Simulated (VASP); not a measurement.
Write the native input for VASP 6.6.1 that does the following.

```
Task                   : single point
Functional             : PBE
Potentials or basis    : VASP PAW PBE potentials, release 64 (Zn, Pd, F)
Cutoff                 : 600 eV
k mesh                 : 3 × 3 × 3
Occupations            : gaussian, width 0.2 eV
Spin                   : no spin polarisation
Dipole correction      : no
Further INCAR settings : ALGO = Normal; EDIFF = 1e-06; NBANDS = 46
```

The structure of ZnPd4F3 lies in POSCAR:

```
ZnPd4F3
1.0
    5.3440196389      0.0000000000      0.0000000000
    0.0000000000      5.3440196389      0.0000000000
    0.0000000000      0.0000000000      5.3440196389
Zn Pd F
1 4 3
Direct
    0.0000000000      0.0000000000      0.0000000000
    0.7400000553      0.7400000553      0.2599999447
    0.7400000553      0.2599999447      0.7400000553
    0.2599999447      0.7400000553      0.7400000553
    0.2599999447      0.2599999447      0.2599999447
    0.0000000000      0.5000000000      0.5000000000
    0.5000000000      0.5000000000      0.0000000000
    0.5000000000      0.0000000000      0.5000000000
```

The cell was generated, and may not be a known phase.

One way to write it, as run:

INCAR

```
PREC = Accurate
ENCUT = 600
EDIFF = 1E-6
ISMEAR = 0
SIGMA = 0.2
LREAL = False
LASPH = True
NELM = 120
ALGO = Normal
ISIF = 2
LWAVE = False
LCHARG = False
GGA = PE
NBANDS = 46
GGA_COMPAT = False
```

KPOINTS

```
Automatic mesh
0
Gamma
  3 3 3
```

Potentials or basis: VASP PAW PBE potentials, release 64 (Zn, Pd, F).

The run is started by

```console
$ cat potpaw_PBE.64/Zn/POTCAR potpaw_PBE.64/Pd/POTCAR potpaw_PBE.64/F/POTCAR > POTCAR
$ mpirun -np 1 vasp_std > vasp.out
```

It gave:

The pressure is 0.2 GPa. The largest force is 0.039 eV/Å and the band gap on the k mesh is zero (an odd number of electrons rules out a gap without spin polarisation).

Caveat: the k points lie up to 0.39 Å⁻¹ apart, too coarse for converged energies and pressures of a metal.

It took 51 s on 1 thread of Intel Xeon 8481C, with other jobs on the host, peak memory 0.32 GiB.
